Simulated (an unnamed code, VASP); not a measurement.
# GaAs5 in VASP and in the unnamed code

```
CELL_PARAMETERS angstrom
4.96598 0.00000 0.00000
-2.48299 4.30067 0.00000
0.00000 0.00000 5.88910
ATOMIC_POSITIONS crystal
Ga 0.00000 0.00000 0.00000
As 0.33333 0.66667 0.71004
As 0.33333 0.66667 0.28996
As 0.66667 0.33333 0.28996
As 0.66667 0.33333 0.71004
As 0.00000 0.00000 0.50000
```

Alike in both runs: task relaxation of cell and atoms; functional PBE; k mesh 12 × 12 × 6; occupations gaussian, width 0.1 eV; no spin polarisation.

```csv
,VASP,unnamed code
version,VASP 6.6.1,unnamed code
potentials or method,"VASP PAW PBE potentials, release 64 (Ga_d, As)","scalar-relativistic, plane waves, PAW"
plane-wave cutoff (eV),600,420
valence electrons in the cell,38,88
```

```csv
,VASP,unnamed code,unnamed code less VASP
"gap on the k mesh at the Fermi level, each at its own relaxed structure (eV)",none,none,-
relaxed volume (Å³/atom),20.73,20.71,-0.012
relaxed length of the cell vector where the two differ most in proportion (Å),4.927,4.925,-0.0017
```

A gap of «none» marks a metal or a gap that the smearing closes. VASP's potentials hold 38 valence electrons a cell and the unnamed code's 88, so a difference there can come from the potentials and not from the codes.

How long it took:

|  | VASP | unnamed code |
| --- | --- | --- |
| wall time | not given | 162 s |
| run on | 1 core | 1 thread |
| processor | Intel Xeon 6975P-C (Granite Rapids) | Intel Xeon Platinum 8259CL (Skylake/Cascade Lake) |
| launch command | `mpirun -np 1 vasp_std > vasp.out` | `dft run input.yaml --threads 1 --pin off --max-ram 2560MiB --backend cpu --events-out ev --progress --plain --runs-dir out` |

Each run was timed once on a shared host, so it is rough. The unnamed code's time covers its whole relaxation, of 5 steps. The unnamed code was a development build.
